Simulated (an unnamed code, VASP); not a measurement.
Two plane-wave programs on MoRu2

```
CELL_PARAMETERS angstrom
2.71135 0.00000 0.00000
-1.35567 2.34810 0.00000
0.00000 0.00000 14.05207
ATOMIC_POSITIONS crystal
Mo 0.33333 0.66667 0.91667
Mo 0.66667 0.33333 0.08333
Ru 0.33333 0.66667 0.25000
Ru 0.33333 0.66667 0.58333
Ru 0.66667 0.33333 0.41667
Ru 0.66667 0.33333 0.75000
```

Alike in both runs: task single point; functional PBE; k mesh 6 × 6 × 2; occupations gaussian, width 0.1 eV; no spin polarisation.

|  | VASP | unnamed code |
| --- | --- | --- |
| version | VASP 6.6.1 | unnamed code |
| potentials or method | VASP PAW PBE potentials, release 64 (Mo_sv, Ru_pv) | scalar-relativistic, plane waves, PAW |
| plane-wave cutoff (eV) | 520 | 420 |
| valence electrons in the cell | 84 | 92 |

The unnamed code gave:

- gap on the k mesh at the Fermi level (eV): none
- pressure (GPa): -5.8
- traceless stress, the component that is largest in VASP (GPa): -14.02
- rms of the force components (eV/Å): 0.704

Question: Estimate VASP's values.

Answer: gap on the k mesh at the Fermi level (eV): none; pressure (GPa): -5.7; traceless stress, the component that is largest in VASP (GPa): -14.02; rms of the force components (eV/Å): 0.709.

Atom by atom the forces differ by 0.005 eV/Å (rms over components). A gap of «none» marks a metal or a gap that the smearing closes. VASP's potentials hold 84 valence electrons a cell and the unnamed code's 92, so a difference there can come from the potentials and not from the codes.

The k mesh is coarse, so the values compare programs but aren't converged.

Run times:

|  | VASP | unnamed code |
| --- | --- | --- |
| wall time | not given | 2.1 s |
| run on | 1 core | 1 thread |
| processor | virtual AMD Turin | AMD EPYC 7R13 (Zen 3) |
| launch command | `mpirun -np 1 vasp_std > vasp.out` | `dft run input.yaml --threads 1 --pin off --max-ram 2560MiB --backend cpu --events-out ev --progress --plain --runs-dir out` |

Each run was timed once on a host shared with other jobs, which can slow it. A time includes anything else that the run computed. The unnamed code was a development build.
